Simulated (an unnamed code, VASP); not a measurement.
Two plane-wave programs on W

File INCAR:

```
ALGO     = Normal         # electronic algorithm
EDIFF    = 1E-6           # SCF threshold, eV
ENCUT    = 520            # plane-wave cutoff, eV
ISIF     = 2              # what is computed and relaxed
ISMEAR   = -1             # smearing method
LASPH    = True           # aspherical terms in the spheres
LCHARG   = False          # write CHGCAR
LREAL    = False          # projectors in reciprocal space
LWAVE    = False          # write WAVECAR
NBANDS   = 13             # bands
NELM     = 80             # most SCF steps
PREC     = Accurate       # precision mode
SIGMA    = 0.1            # smearing width, eV
```

File KPOINTS:

```
k-points
0
Gamma
  14 14 14
```

POSCAR

```
W
1.0
   -1.5676867250      1.5676867250      1.5676867250
    1.5676867250     -1.5676867250      1.5676867250
    1.5676867250      1.5676867250     -1.5676867250
W
1
Direct
    0.0000000000      0.0000000000      0.0000000000
```

Input for the unnamed code:

```yaml
crystal:
  lattice:
    - [-1.567686725, 1.567686725, 1.567686725]
    - [1.567686725, -1.567686725, 1.567686725]
    - [1.567686725, 1.567686725, -1.567686725]
  atoms:
    - { symbol: W, position: [0.0, 0.0, 0.0] }
hamiltonian:
  xc: lda
  pseudopotentials:
    kind: paw
    paw:
      W: "pseudopotentials/W.paw"
basis:
  ecutwfc: 500
  fft_grid_basis: typed
kpoints:
  mp_grid: { grid: [14, 14, 14], shift: [0, 0, 0] }
magnetization:
  spin_polarized: false
scf:
  occupations: { method: fermi_dirac, width: 0.1 }
  lower_state_search: "off"
output:
  stress: true
  write_density: true
  write_potential: true
  elf: true
  volumetric_format: npy
```

Alike in both runs: task single point; functional LDA; k mesh 14 × 14 × 14; occupations fermi-dirac, width 0.1 eV; no spin polarisation.

|  | VASP | unnamed code |
| --- | --- | --- |
| version | VASP 6.6.1 | unnamed code |
| potentials or method | VASP PAW LDA potentials, release 64 (W_sv), cutoff 520 eV | plane waves (500 eV) with PAW, scalar-relativistic |
| valence electrons in the cell | 14 | 14 |

```tsv
	VASP	unnamed code	unnamed code less VASP
pressure (GPa)	2.0	0.0	-1.95
```

LDA's correlation is that of Perdew and Zunger in VASP and of Perdew and Wang (1992) in the unnamed code.

Neither program's run includes spin-orbit coupling.

How long it took:

- unnamed code: 0.91 s of wall time on 2 threads of an Arm Neoverse V2, started by `dft run input.yaml --threads 2 --pin off --max-ram 5120MiB --backend cpu --events-out ev --progress --plain --runs-dir out`.

Each time is that of a single run on a host shared with other jobs, which can slow it. A run may also have computed things that aren't shown. The unnamed code was a development build. These times show the scale of the cost.
